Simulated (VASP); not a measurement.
# KI (Fm-3m) in VASP: phonons with r2SCAN

Aim: the phonons of KI with r2SCAN.

All numbers are computed with VASP 6.6.1; they aren't measurements. Logs are shortened: lines on timing, memory, paths and dates and some standing lists are left out, and cuts for length are marked.

### 1 The cell of the first run

Symmetry: Fm-3m, No. 225, cubic system. Conventional cell: a = 6.154 Å, b = 6.154 Å, c = 6.154 Å, α = 90.00°, β = 90.00°, γ = 90.00°. K (site symmetry m-3m) has 6 I at 3.08 Å within 4.0 Å. Within 4.0 Å of I (site symmetry m-3m) lie 6 K at 3.08 Å.

### 2 Phonons, r2SCAN

INCAR reads:

```
PREC = Accurate
ENCUT = 520
EDIFF = 1E-8
ISMEAR = 0
SIGMA = 0.01
LREAL = F
LASPH = T
NELM = 100
ALGO = Normal
ISIF = 2
LWAVE = F
LCHARG = F
METAGGA = R2SCAN
LMIXTAU = T
NBANDS = 15
IBRION = 6
NFREE = 2
POTIM = 0.015
NSW = 1
```

KPOINTS reads:

```
regular mesh
0
Gamma
  6 6 6
```

POSCAR reads:

```
KI
1.0
    3.0768090979      3.0768090979      0.0000000000
   -3.0768090979      3.0768090979      0.0000000000
    0.0000000000      3.0768090979      3.0768090979
K I
1 1
Direct
    0.0000000000      0.0000000000      0.0000000000
    0.5000000000      0.5000000000      0.0000000000
```

Potentials or basis: VASP PAW PBE potentials, release 64 (K_sv, I).

Started as:

```
$ cat potpaw_PBE.64/K_sv/POTCAR potpaw_PBE.64/I/POTCAR > POTCAR
$ mpirun -np 1 vasp_std > vasp.out
```

OUTCAR:

```text
PREC = Accurate
   ENCUT = 520
   EDIFF = 1E-8
   ISMEAR = 0
   LREAL = F
   LASPH = T
   NELM = 100
   ISIF = 2
   METAGGA = R2SCAN
   IBRION = 6
   NFREE = 2
   POTIM = 0.015
   NSW = 1

 ion  position               nearest neighbor table
   1  0.000  0.000  0.000-   2 3.08   2 3.08   2 3.08   2 3.08   2 3.08   2 3.08
   2  0.500  0.500  0.000-   1 3.08   1 3.08   1 3.08   1 3.08   1 3.08   1 3.08

  LATTYP: Found a face centered cubic cell.
 ALAT       =     6.1536181958

  Lattice vectors:

 A1 = (   0.0000000000,   3.0768090979,   3.0768090979)
 A2 = (   3.0768090979,   0.0000000000,   3.0768090979)
 A3 = (   3.0768090979,   3.0768090979,   0.0000000000)

Analysis of symmetry for initial positions (statically):
=====================================================================
 Subroutine PRICEL returns:
 Original cell was already a primitive cell.

 Routine SETGRP: Setting up the symmetry group for a
 face centered cubic supercell.

 Subroutine GETGRP returns: Found 48 space group operations
 (whereof 48 operations were pure point group operations)
 out of a pool of 48 trial point group operations.

The static configuration has the point symmetry O_h .

Analysis of symmetry for dynamics (positions and initial velocities):
=====================================================================
 Subroutine PRICEL returns:
 Original cell was already a primitive cell.

 Routine SETGRP: Setting up the symmetry group for a
 face centered cubic supercell.

 Subroutine GETGRP returns: Found 48 space group operations
 (whereof 48 operations were pure point group operations)
 out of a pool of 48 trial point group operations.

The dynamic configuration has the point symmetry O_h .

 Subroutine INISYM returns: Found 48 space group operations
 (whereof 48 operations are pure point group operations),
 and found     1 'primitive' translations

----------------------------------------------------------------------------------------

                                     Primitive cell

  volume of cell :      58.2548

  direct lattice vectors                    reciprocal lattice vectors
     3.076809098  3.076809098  0.000000000     0.162506020  0.162506020 -0.162506020
    -3.076809098  3.076809098  0.000000000    -0.162506020  0.162506020 -0.162506020
     0.000000000  3.076809098  3.076809098     0.000000000  0.000000000  0.325012039

  length of vectors
     4.351265155  4.351265155  4.351265155     0.281468683  0.281468683  0.325012039

  position of ions in fractional coordinates (direct lattice)
     0.000000000  0.000000000  0.000000000
     0.500000000  0.500000000  0.000000000

  ion indices of the primitive-cell ions
   primitive index   ion index
                 1           1
                 2           2

----------------------------------------------------------------------------------------

 KPOINTS: regular mesh

Automatic generation of k-mesh.
 Grid dimensions read from file:
 generate k-points for:    6    6    6

 Generating k-lattice:

  Cartesian coordinates                     Fractional coordinates (reciprocal lattice)
     0.027084337  0.027084337 -0.027084337     0.166666667  0.000000000  0.000000000
    -0.027084337  0.027084337 -0.027084337     0.000000000  0.166666667  0.000000000
     0.000000000  0.000000000  0.054168673     0.000000000  0.000000000  0.166666667

  Length of vectors
     0.046911447  0.046911447  0.054168673

  Shift w.r.t. Gamma in fractional coordinates (k-lattice)
     0.000000000  0.000000000  0.000000000

 Subroutine IBZKPT returns following result:
 ===========================================

[... 51 lines left out ...]
   EMIN   =  10.00;   EMAX   =-10.00  energy-range for DOS
   EFERMI =   0.00;   METHOD = LEGACY
   ISMEAR =     0;   SIGMA  =   0.01  broadening in eV -4-tet -1-fermi 0-gaus
   EFERMI_NEDOS =   21; number of points for ismear=-14 and -15
   IALGO  =     38    algorithm
   IMIX   =      4    mixing-type and parameters
     AMIX     =   0.40;   BMIX     =  1.00
     AMIX_MAG =   1.60;   BMIX_MAG =  1.00
  volume/ion in A,a.u.               =      29.13       196.56
  Fermi-wavevector in a.u.,A,eV,Ry     =   1.064153  2.010959 15.407546  1.132423
  Thomas-Fermi vector in A             =   2.199662
   LORBIT       =      0    0 simple, 1 ext, 2 COOP (PROOUT), +10 PAW based schemes
   METAGGA = R2SCAN    functional components
   LHFCALC =     F    Hartree Fock is set to
   AEXX    =    0.0000 exact exchange contribution
   IVDW    =     0    specifies the selected vdW correction
   LEPSILON=     F    determine dielectric tensor
   LRPA    =     F    only Hartree local field effects (RPA)
 finite differences with symmetry
 non-spin polarized calculation
 Gauss-broadening in eV      SIGMA  =   0.01
  energy-cutoff  :      520.00
  volume of cell :       58.25
 maximum number of plane-waves:      1588
   NGX = 17   NGY = 17   NGZ = 17

--------------------------------------- Ionic step        1  -------------------------------------------

 number of electron      15.9999999 magnetization

 Free energy of the ion-electron system (eV)
  ---------------------------------------------------
  ext. energy  EPLUGINS =         0.00000000
  ---------------------------------------------------
  free energy    TOTEN  =       -33.01248926 eV

  energy without entropy =      -33.01248926  energy(sigma->0) =      -33.01248926

------------------------ aborting loop because EDIFF is reached ----------------------------------------

  FORCE on cell =-STRESS in cart. coord.  units (eV):
  Direction    XX          YY          ZZ          XY          YZ          ZX
  --------------------------------------------------------------------------------------
  -------------------------------------------------------------------------------------
  Total        5.4985216      5.4985216      5.4985216     -0.0000000      0.0000000     -0.0000000
  in kB      151.2254450    151.2254450    151.2254450     -0.0000000      0.0000000     -0.0000000
  external PRESSURE =     151.2254450 kB  Pullay stress =       0.0000000 kB
[... 131 lines left out ...]
--------------------------------------- Ionic step        5  -------------------------------------------

 number of electron      15.9999999 magnetization

 Free energy of the ion-electron system (eV)
  ---------------------------------------------------
  ext. energy  EPLUGINS =         0.00000000
  ---------------------------------------------------
  free energy    TOTEN  =       -33.01188560 eV

  energy without entropy =      -33.01188560  energy(sigma->0) =      -33.01188560

 E-fermi :   2.3004     XC(G=0):  -9.3712

 val. band max:        2.1728641197   @ k =   0.0000   0.0000   0.0000
 cond. band min:       6.3872007204   @ k =   0.5000   0.5000   0.0000
 fundamental gap:      4.2143366007
 Fermi energy:         2.3003836629

 k-point     1 :       0.0000    0.0000    0.0000
  band No.  band energies     occupation
      1     -27.1567      2.00000
      2      -9.9498      2.00000
      3      -9.9487      2.00000
      4      -9.9487      2.00000
      5      -9.6305      2.00000
      6       2.1727      2.00000
      7       2.1727      2.00000
      8       2.1729      2.00000
      9       8.2536      0.00000
     10       8.6244      0.00000
     11       8.6246      0.00000
     12       8.6246      0.00000
     13       9.8020      0.00000
     14       9.8026      0.00000
[... 401 lines left out ...]
      2     -10.4621      2.00000
      3     -10.0245      2.00000
      4     -10.0241      2.00000
      5      -8.8636      2.00000
      6       0.3346      2.00000
      7       1.6344      2.00000
      8       1.6350      2.00000
      9       6.7617      0.00000
     10       9.9482      0.00000
     11      10.7002      0.00000
     12      12.2547      0.00000
     13      12.2548      0.00000
     14      12.5058      0.00000
     15      14.7551      0.00000

 [... further k-points ...]

------------------------ aborting loop because EDIFF is reached ----------------------------------------

  FORCE on cell =-STRESS in cart. coord.  units (eV):
  Direction    XX          YY          ZZ          XY          YZ          ZX
  --------------------------------------------------------------------------------------
  -------------------------------------------------------------------------------------
  Total        5.5044030      5.4975650      5.4975650      0.0000000     -0.0000000      0.0000000
  in kB      151.3871994    151.1991355    151.1991355      0.0000000     -0.0000000      0.0000000
  external PRESSURE =     151.2618234 kB  Pullay stress =       0.0000000 kB
[... 17 lines left out ...]
  FREE ENERGIE OF THE ION-ELECTRON SYSTEM (eV)
  ---------------------------------------------------
  free  energy   TOTEN  =       -33.0118856049 eV

  energy  without entropy=      -33.0118856049  energy(sigma->0) =      -33.01188560

 INTERNAL STRAIN TENSORS FROM DISPLACED ATOMS
 ============================================

 INTERNAL STRAIN TENSOR FOR ION    1 for displacements in x,y,z  (eV/Angst):
          X           Y           Z          XY          YZ          ZX
  --------------------------------------------------------------------------------
  x     0.00000     0.00000     0.00000     0.00000     0.00000     0.00000
  y     0.00000     0.00000     0.00000     0.00000     0.00000     0.00000
  z     0.00000     0.00000     0.00000     0.00000     0.00000     0.00000

 INTERNAL STRAIN TENSOR FOR ION    2 for displacements in x,y,z  (eV/Angst):
          X           Y           Z          XY          YZ          ZX
  --------------------------------------------------------------------------------
  x     0.00000     0.00000     0.00000     0.00000     0.00000     0.00000
  y     0.00000     0.00000     0.00000     0.00000     0.00000     0.00000
  z     0.00000     0.00000     0.00000     0.00000     0.00000     0.00000

 Eigenvectors and eigenvalues of the dynamical matrix
 ----------------------------------------------------

   1 f  =    6.602572 THz    41.485185 2PiTHz  220.238102 cm-1    27.306032 meV
             X         Y         Z           dx          dy          dz
      0.000000  0.000000  0.000000    -0.874790   -0.000000    0.000000
      0.000000  3.076809  0.000000     0.484503    0.000000    0.000000
[... 21 lines left out ...]
   6 f/i=    0.006106 THz     0.038363 2PiTHz    0.203665 cm-1     0.025251 meV
             X         Y         Z           dx          dy          dz
      0.000000  0.000000  0.000000    -0.000000   -0.484503    0.000000
      0.000000  3.076809  0.000000     0.000000   -0.874790    0.000000

 ELASTIC MODULI CONTR FROM IONIC RELAXATION (kBar)
 Direction    XX          YY          ZZ          XY          YZ          ZX
 --------------------------------------------------------------------------------
 XX           0.0000      0.0000      0.0000      0.0000      0.0000      0.0000
 YY           0.0000      0.0000      0.0000      0.0000      0.0000      0.0000
 ZZ           0.0000      0.0000      0.0000      0.0000      0.0000      0.0000
 XY           0.0000      0.0000      0.0000      0.0000      0.0000      0.0000
 YZ           0.0000      0.0000      0.0000      0.0000      0.0000      0.0000
 ZX           0.0000      0.0000      0.0000      0.0000      0.0000      0.0000
 --------------------------------------------------------------------------------
```

It took 2.7 min on 1 thread of Intel Xeon 6975P-C (Granite Rapids), shared host; peak memory 0.21 GiB.

What came out:

```
Highest phonon frequency at Γ, LO-TO splitting left out : 220 cm⁻¹
```

Phonon frequencies in cm⁻¹ (negative: imaginary):
```
              q point        frequencies
(0.000, 0.000, 0.000)  0 0 0 220 220 220
```

Caveat: the cell stands under pressure or tension, which shifts response properties; the PAW data sets were made with another functional, which shifts forces and pressure a little; spin-orbit coupling is left out, which moves the levels of the heavy elements.
